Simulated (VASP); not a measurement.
Wanted: the native input for a VASP 6.6.1 run.

```
Task                   : single point
Functional             : r2SCAN
Potentials or basis    : VASP PAW PBE potentials, release 64 (Pt)
Cutoff                 : 520 eV
k mesh                 : 18 × 18 × 14
Occupations            : gaussian, width 0.1 eV
Spin                   : no spin polarisation
Dipole correction      : no
Further INCAR settings : ALGO = Normal; EDIFF = 1e-06; NBANDS = 17
```

The system is Pt.

```
Pt
1.0
     1.95041    1.95041    0.00000
    -1.95041    1.95041    0.00000
     0.00000    0.00000    3.99809
Pt
2
Direct
  0.00000 0.00000 0.00000
  0.50000 0.50000 0.50000
```

This cell differs from its parent crystal: biaxial strain in the a-b plane: -1.0 %, then relaxed in part.

The input as run:

POSCAR

```
Pt
1.0
    1.9504092773      1.9504092773      0.0000000000
   -1.9504092773      1.9504092773      0.0000000000
    0.0000000000      0.0000000000      3.9980853362
Pt
2
Direct
    0.0000000000      0.0000000000      0.0000000000
    0.5000000000      0.5000000000      0.5000000000
```

INCAR.step1

```
PREC     = Accurate       # precision mode
ENCUT    = 520            # plane-wave cutoff, eV
ISMEAR   = 0              # smearing method
SIGMA    = 0.1            # smearing width, eV
LREAL    = F              # projectors in reciprocal space
LASPH    = T              # aspherical terms in the spheres
NELM     = 100            # most SCF steps
NBANDS   = 17             # bands
GGA      = PE             # functional
ALGO     = Normal         # electronic algorithm
EDIFF    = 1E-4           # SCF threshold, eV
LWAVE    = T              # write WAVECAR
LCHARG   = F              # write CHGCAR
```

INCAR.step2

```
PREC     = Accurate       # precision mode
ENCUT    = 520            # plane-wave cutoff, eV
EDIFF    = 1E-6           # SCF threshold, eV
ISMEAR   = 0              # smearing method
SIGMA    = 0.1            # smearing width, eV
LREAL    = F              # projectors in reciprocal space
LASPH    = T              # aspherical terms in the spheres
NELM     = 100            # most SCF steps
ALGO     = Normal         # electronic algorithm
ISIF     = 2              # what is computed and relaxed
LWAVE    = F              # write WAVECAR
LCHARG   = T              # write CHGCAR
METAGGA  = R2SCAN         # meta-GGA
LMIXTAU  = T            
LELF     = T              # ELF
LVHAR    = T            
NBANDS   = 17             # bands
ISTART   = 1
```

KPOINTS

```
regular mesh
0
Gamma
  18 18 14
```

Potentials or basis: VASP PAW PBE potentials, release 64 (Pt).

The run is started by

```bash
$ cat potpaw_PBE.64/Pt/POTCAR > POTCAR
$ cp INCAR.step1 INCAR
$ mpirun -np 1 vasp_std > vasp.out
$ cp INCAR.step2 INCAR
$ mpirun -np 1 vasp_std > vasp.out
```

It gave:

```
Pressure               : 2.3 GPa
Band gap on the k mesh : zero (bands 10 and 11 overlap by 1.80 eV)
```

Caveat: the cell differs from its parent crystal (biaxial strain in the a-b plane: -1.0 %, then relaxed in part); the PAW data sets were made with another functional, which shifts forces and pressure a little; spin-orbit coupling is left out, which moves the levels of the heavy elements.

Wall time 13 min on 1 thread of Intel Xeon 8259CL, with other jobs on the host, peak memory 0.31 GiB.
